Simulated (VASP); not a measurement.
# Ti3Al5 (P4/mmm) in VASP: a series of runs

The runs below take Ti3Al5 through single point, with PBEsol.

Program: VASP 6.6.1. These are calculated values, not measurements. Logs are shortened: lines on timing, memory, paths and dates and some standing lists are left out, and cuts for length are marked.

## Step 1: The cell of the first run

The structure is tetragonal, space group P4/mmm (No. 123). The conventional cell has a = 3.722 Å, b = 3.722 Å, c = 7.948 Å, α = 90.00°, β = 90.00°, γ = 90.00°. Within 3.5 Å of Ti (site symmetry 4/mmm) lie 4 Ti at 2.63 Å and 8 Al at 2.72 Å. Ti (site symmetry 4/mmm) has 12 Al at 2.63 to 2.72 Å within 3.5 Å. Within 3.5 Å of Ti (site symmetry 4/mmm) lie 4 Ti at 2.63 Å and 8 Al at 2.72 Å. Within 3.5 Å of Al (site symmetry 2mm) lie 6 Al at 2.63 to 2.72 Å and 6 Ti at 2.72 Å. Al (site symmetry 4/mmm) has 4 Ti at 2.63 Å and 8 Al at 2.72 Å within 3.5 Å.

## Step 2: Single point, PBEsol (13.76 Å³/atom)

The input, INCAR:

```
PREC = Accurate ; ENCUT = 520
EDIFF = 1E-6 ; ISMEAR = 0
SIGMA = 0.1 ; LREAL = False
LASPH = True ; NELM = 100
ALGO = Fast ; ISIF = 2
LWAVE = False ; LCHARG = False
GGA = PS ; NBANDS = 36
```

The input, KPOINTS:

```
Automatic mesh
0
Gamma
  10 10 4
```

The input, POSCAR:

```
Ti3Al5
1.0
    3.7218459123      0.0000000000      0.0000000000
    0.0000000000      3.7218459123      0.0000000000
    0.0000000000      0.0000000000      7.9484373669
Ti Al
3 5
Direct
    0.0000000000      0.0000000000      0.5000000000
    0.5000000000      0.5000000000      0.0000000000
    0.5000000000      0.5000000000      0.5000000000
    0.0000000000      0.5000000000      0.2503330649
    0.0000000000      0.5000000000      0.7496669351
    0.5000000000      0.0000000000      0.2503330649
    0.5000000000      0.0000000000      0.7496669351
    0.0000000000      0.0000000000      0.0000000000
```

Potentials or basis: VASP PAW PBE potentials, release 64 (Ti_sv, Al).

Started as:

```console
$ cat potpaw_PBE.64/Ti_sv/POTCAR potpaw_PBE.64/Al/POTCAR > POTCAR
$ mpirun -np 1 vasp_std > vasp.out
```

OUTCAR:

```text
PREC = Accurate
   ENCUT = 520
   EDIFF = 1E-6
   ISMEAR = 0
   LREAL = False
   LASPH = True
   NELM = 100
   ISIF = 2
   GGA = PS

 ion  position               nearest neighbor table
   1  0.000  0.000  0.500-   3 2.63   3 2.63   3 2.63   3 2.63   7 2.72   4 2.72   4 2.72   5 2.72
                             5 2.72   6 2.72   7 2.72   6 2.72
   2  0.500  0.500  0.000-   8 2.63   8 2.63   8 2.63   8 2.63   4 2.72   6 2.72   7 2.72   5 2.72
                             4 2.72   5 2.72   6 2.72   7 2.72
   3  0.500  0.500  0.500-   1 2.63   1 2.63   1 2.63   1 2.63   7 2.72   4 2.72   6 2.72   7 2.72
                             5 2.72   4 2.72   5 2.72   6 2.72
   4  0.000  0.500  0.250-   6 2.63   6 2.63   6 2.63   6 2.63   3 2.72   3 2.72   1 2.72   1 2.72
                             2 2.72   2 2.72   8 2.72   8 2.72
   5  0.000  0.500  0.750-   7 2.63   7 2.63   7 2.63   7 2.63   3 2.72   3 2.72   1 2.72   1 2.72
                             2 2.72   2 2.72   8 2.72   8 2.72
   6  0.500  0.000  0.250-   4 2.63   4 2.63   4 2.63   4 2.63   3 2.72   1 2.72   1 2.72   3 2.72
                             2 2.72   2 2.72   8 2.72   8 2.72
   7  0.500  0.000  0.750-   5 2.63   5 2.63   5 2.63   5 2.63   3 2.72   1 2.72   1 2.72   3 2.72
                             2 2.72   2 2.72   8 2.72   8 2.72
   8  0.000  0.000  0.000-   2 2.63   2 2.63   2 2.63   2 2.63   7 2.72   4 2.72   4 2.72   5 2.72
                             5 2.72   6 2.72   7 2.72   6 2.72

  LATTYP: Found a simple tetragonal cell.
 ALAT       =     3.7218459123
 C/A-ratio  =     2.1356169907

  Lattice vectors:

 A1 = (   3.7218459123,   0.0000000000,   0.0000000000)
 A2 = (   0.0000000000,   3.7218459123,   0.0000000000)
 A3 = (   0.0000000000,   0.0000000000,   7.9484373669)

Analysis of symmetry for initial positions (statically):
=====================================================================
 Subroutine PRICEL returns:
 Original cell was already a primitive cell.

 Routine SETGRP: Setting up the symmetry group for a
 simple tetragonal supercell.

 Subroutine GETGRP returns: Found 16 space group operations
 (whereof 16 operations were pure point group operations)
 out of a pool of 16 trial point group operations.

The static configuration has the point symmetry D_4h.

Analysis of symmetry for dynamics (positions and initial velocities):
=====================================================================
 Subroutine PRICEL returns:
 Original cell was already a primitive cell.

 Routine SETGRP: Setting up the symmetry group for a
 simple tetragonal supercell.

 Subroutine GETGRP returns: Found 16 space group operations
 (whereof 16 operations were pure point group operations)
 out of a pool of 16 trial point group operations.

The dynamic configuration has the point symmetry D_4h.

 Subroutine INISYM returns: Found 16 space group operations
 (whereof 16 operations are pure point group operations),
 and found     1 'primitive' translations

----------------------------------------------------------------------------------------

                                     Primitive cell

  volume of cell :     110.1028

  direct lattice vectors                    reciprocal lattice vectors
     3.721845912  0.000000000  0.000000000     0.268683880  0.000000000  0.000000000
     0.000000000  3.721845912  0.000000000     0.000000000  0.268683880  0.000000000
     0.000000000  0.000000000  7.948437367     0.000000000  0.000000000  0.125810893

  length of vectors
     3.721845912  3.721845912  7.948437367     0.268683880  0.268683880  0.125810893

  position of ions in fractional coordinates (direct lattice)
     0.000000000  0.000000000  0.500000000
     0.500000000  0.500000000  0.000000000
     0.500000000  0.500000000  0.500000000
     0.000000000  0.500000000  0.250333065
     0.000000000  0.500000000  0.749666935
     0.500000000  0.000000000  0.250333065
     0.500000000  0.000000000  0.749666935
     0.000000000  0.000000000  0.000000000

  ion indices of the primitive-cell ions
   primitive index   ion index
                 1           1
                 2           2
                 3           3
                 4           4
                 5           5
                 6           6
                 7           7
                 8           8

----------------------------------------------------------------------------------------

 KPOINTS: Automatic mesh

Automatic generation of k-mesh.
 Grid dimensions read from file:
 generate k-points for:   10   10    4

 Generating k-lattice:

  Cartesian coordinates                     Fractional coordinates (reciprocal lattice)
     0.026868388  0.000000000  0.000000000     0.100000000  0.000000000  0.000000000
     0.000000000  0.026868388  0.000000000     0.000000000  0.100000000  0.000000000
     0.000000000  0.000000000  0.031452723     0.000000000  0.000000000  0.250000000

  Length of vectors
     0.026868388  0.026868388  0.031452723

  Shift w.r.t. Gamma in fractional coordinates (k-lattice)
     0.000000000  0.000000000  0.000000000

 Subroutine IBZKPT returns following result:
 ===========================================

 Found     63 irreducible k-points:

 Following reciprocal coordinates:
            Coordinates               Weight
  0.000000  0.000000  0.000000      1.000000
  0.100000  0.000000  0.000000      4.000000
  0.200000  0.000000  0.000000      4.000000
  0.300000  0.000000  0.000000      4.000000
  0.400000  0.000000  0.000000      4.000000
  0.500000  0.000000  0.000000      2.000000
[... 16 lines left out ...]
  0.100000  0.000000  0.250000      8.000000
  0.200000  0.000000  0.250000      8.000000
 [... further k-points ...]
   k-points           NKPTS =     63   k-points in BZ     NKDIM =     63   number of bands    NBANDS=     36
   number of dos      NEDOS =    301   number of ions     NIONS =      8
   total plane-waves  NPLWV =  47040
   dimension x,y,z NGX =    28 NGY =   28 NGZ =   60
   dimension x,y,z NGXF=    56 NGYF=   56 NGZF=  120
   ions per type =               3   5
   NGX,Y,Z   is equivalent  to a cutoff of  12.51, 12.51, 12.55 a.u.
   NGXF,Y,Z  is equivalent  to a cutoff of  25.01, 25.01, 25.10 a.u.
 SYSTEM =  unknown system
   PREC   = accura    normal or accurate (medium, high low for compatibility)
   ISTART =      0    job   : 0-new  1-cont  2-samecut
   ICHARG =      2    charge: 1-file 2-atom 10-const
   ISPIN  =      1    spin polarized calculation?
   LNONCOLLINEAR =      F non collinear calculations
   LSORBIT =      F    spin-orbit coupling
   LASPH  =      T    aspherical Exc in radial PAW
   ENCUT  =  520.0 eV  38.22 Ry    6.18 a.u.   6.92  6.92 14.78*2*pi/ulx,y,z
   NELM   =    100;   NELMIN=  2; NELMDL= -5     # of ELM steps
   EDIFF  = 0.1E-05   stopping-criterion for ELM
   LREAL  =      F    real-space projection
   EDIFFG = 0.1E-04   stopping-criterion for IOM
   NSW    =      0    number of steps for IOM
   IBRION =     -1    ionic relax: 0-MD 1-quasi-New 2-CG
   NFREE  =      0    steps in history (QN), initial steepest desc. (CG)
   ISIF   =      2    stress and relaxation
   ISYM   =      2    0-nonsym 1-usesym 2-fastsym
   POTIM  = 0.5000    time-step for ionic-motion
   TEBEG  =    0.0;   TEEND  =   0.0 temperature during run
   PSTRESS=    0.0 pullay stress
   NELECT =      51.0000    total number of electrons
   NUPDOWN=      -1.0000    fix difference up-down
   EMIN   =  10.00;   EMAX   =-10.00  energy-range for DOS
   EFERMI =   0.00;   METHOD = LEGACY
   ISMEAR =     0;   SIGMA  =   0.10  broadening in eV -4-tet -1-fermi 0-gaus
   EFERMI_NEDOS =   21; number of points for ismear=-14 and -15
   IALGO  =     68    algorithm
   IMIX   =      4    mixing-type and parameters
     AMIX     =   0.40;   BMIX     =  1.00
     AMIX_MAG =   1.60;   BMIX_MAG =  1.00
  volume/ion in A,a.u.               =      13.76        92.88
  Fermi-wavevector in a.u.,A,eV,Ry     =   1.266676  2.393670 21.830097  1.604467
  Thomas-Fermi vector in A             =   2.399864
   LORBIT       =      0    0 simple, 1 ext, 2 COOP (PROOUT), +10 PAW based schemes
   GGA     = PS    functional components
   LHFCALC =     F    Hartree Fock is set to
   AEXX    =    0.0000 exact exchange contribution
   IVDW    =     0    specifies the selected vdW correction
   LEPSILON=     F    determine dielectric tensor
   LRPA    =     F    only Hartree local field effects (RPA)
 non-spin polarized calculation
 RMM-DIIS sequential band-by-band and
 Gauss-broadening in eV      SIGMA  =   0.10
  energy-cutoff  :      520.00
  volume of cell :      110.10
 maximum number of plane-waves:      2984
 NGX is ok and might be reduce to    28

 number of electron      50.9999992 magnetization

 Free energy of the ion-electron system (eV)
  ---------------------------------------------------
  ext. energy  EPLUGINS =         0.00000000
  ---------------------------------------------------
  free energy    TOTEN  =       -47.91100164 eV

  energy without entropy =      -47.88612164  energy(sigma->0) =      -47.89856164

 E-fermi :   9.9384     XC(G=0): -11.6369

 val. band max:        9.9359724121   @ k =   0.2000   0.2000   0.5000
 cond. band min:       9.9486667005   @ k =   0.1000   0.1000   0.2500
 fundamental gap:      0.0126942884
 Fermi energy:         9.9384133831

 k-point     1 :       0.0000    0.0000    0.0000
  band No.  band energies     occupation
      1     -46.1529      2.00000
      2     -46.1078      2.00000
      3     -45.6819      2.00000
      4     -22.6850      2.00000
      5     -22.6850      2.00000
      6     -22.6605      2.00000
[... 28 lines left out ...]
     35      13.0958      0.00000
     36      14.3212      0.00000

 k-point     2 :       0.1000    0.0000    0.0000
  band No.  band energies     occupation
      1     -46.1527      2.00000
      2     -46.1040      2.00000
      3     -45.6856      2.00000
      4     -22.6713      2.00000
      5     -22.6683      2.00000
      6     -22.6573      2.00000
[... 850 lines left out ...]
 k-point    24 :       0.2000    0.0000    0.2500
  band No.  band energies     occupation
      1     -46.1521      2.00000
      2     -46.0937      2.00000
      3     -45.6956      2.00000
      4     -22.6478      2.00000
      5     -22.6312      2.00000
      6     -22.6203      2.00000
[... 28 lines left out ...]
     35      13.7095      0.00000
     36      14.0124      0.00000

 [... further k-points ...]

------------------------ aborting loop because EDIFF is reached ----------------------------------------

  FORCE on cell =-STRESS in cart. coord.  units (eV):
  Direction    XX          YY          ZZ          XY          YZ          ZX
  --------------------------------------------------------------------------------------
  -------------------------------------------------------------------------------------
  Total       13.0350966     13.0350966     13.0354111      0.0000000      0.0000000      0.0000000
  in kB      189.6820801    189.6820801    189.6866560      0.0000000      0.0000000      0.0000000
  external PRESSURE =     189.6836054 kB  Pullay stress =       0.0000000 kB

 VOLUME and BASIS-vectors are now :
 -----------------------------------------------------------------------------
  energy-cutoff  :      520.00
  volume of cell :      110.10
      direct lattice vectors                 reciprocal lattice vectors
     3.721845912  0.000000000  0.000000000     0.268683880  0.000000000  0.000000000
     0.000000000  3.721845912  0.000000000     0.000000000  0.268683880  0.000000000
     0.000000000  0.000000000  7.948437367     0.000000000  0.000000000  0.125810893

 POSITION                                       TOTAL-FORCE (eV/Angst)
 -----------------------------------------------------------------------------------
      0.00000      0.00000      3.97422        -0.000000      0.000000      0.000000
      1.86092      1.86092      0.00000        -0.000000      0.000000      0.000000
      1.86092      1.86092      3.97422        -0.000000      0.000000      0.000000
      0.00000      1.86092      1.98976        -0.000000      0.000000      0.002234
      0.00000      1.86092      5.95868         0.000000     -0.000000     -0.002234
      1.86092      0.00000      1.98976         0.000000      0.000000      0.002234
      1.86092      0.00000      5.95868        -0.000000      0.000000     -0.002234
      0.00000      0.00000      0.00000        -0.000000      0.000000      0.000000
 -----------------------------------------------------------------------------------
    total drift:                                0.000000      0.000000      0.000000

  FREE ENERGIE OF THE ION-ELECTRON SYSTEM (eV)
  ---------------------------------------------------
  free  energy   TOTEN  =       -47.9110016404 eV

  energy  without entropy=      -47.8861216432  energy(sigma->0) =      -47.89856164
```

Run time: 6.7 min. Hardware: 1 thread of AMD EPYC 9R45 (Zen 5), shared host; peak memory 0.3 GiB.

Results:

```
Free energy            : -47.9110 eV
Pressure               : 19.0 GPa
Band gap on the k mesh : zero (an odd number of electrons rules out a gap without spin polarisation)
```

Forces on the atoms (eV/Å):
```
Ti   0.000  0.000  0.000
Ti   0.000  0.000  0.000
Ti   0.000  0.000  0.000
Al   0.000  0.000  0.002
Al   0.000  0.000 -0.002
Al   0.000  0.000  0.002
Al   0.000  0.000 -0.002
Al   0.000  0.000  0.000
```

Levels at points of the mesh, in eV from the Fermi level:
```csv
k point,band 21,band 22,band 23,band 24,band 25,band 26,band 27,band 28,band 29,band 30
"(0.00, 0.00, 0.00)",-1.60,-0.98,-0.91,-0.91,-0.29,0.12,0.12,0.76,1.13,2.23
"(0.50, 0.00, 0.00)",-1.46,-0.66,-0.51,-0.47,0.04,0.43,0.57,0.88,1.18,1.47
"(0.50, 0.50, 0.00)",-2.65,-1.85,-1.85,-1.71,-1.71,-0.82,-0.14,1.07,1.71,1.94
"(0.00, 0.00, 0.50)",-1.29,-1.29,-0.98,-0.57,-0.08,0.38,0.73,0.73,0.75,2.26
"(0.50, 0.00, 0.50)",-1.51,-0.35,-0.30,-0.15,-0.10,0.34,0.45,0.65,0.99,1.60
"(0.50, 0.50, 0.50)",-2.65,-2.65,-1.02,-1.01,-1.01,-0.82,-0.49,1.44,1.69,1.94
```

Caveat: the cell stands under pressure; the PAW data sets were made with another functional, which shifts forces and pressure a little.

(Part 1 of 2 ends here.)
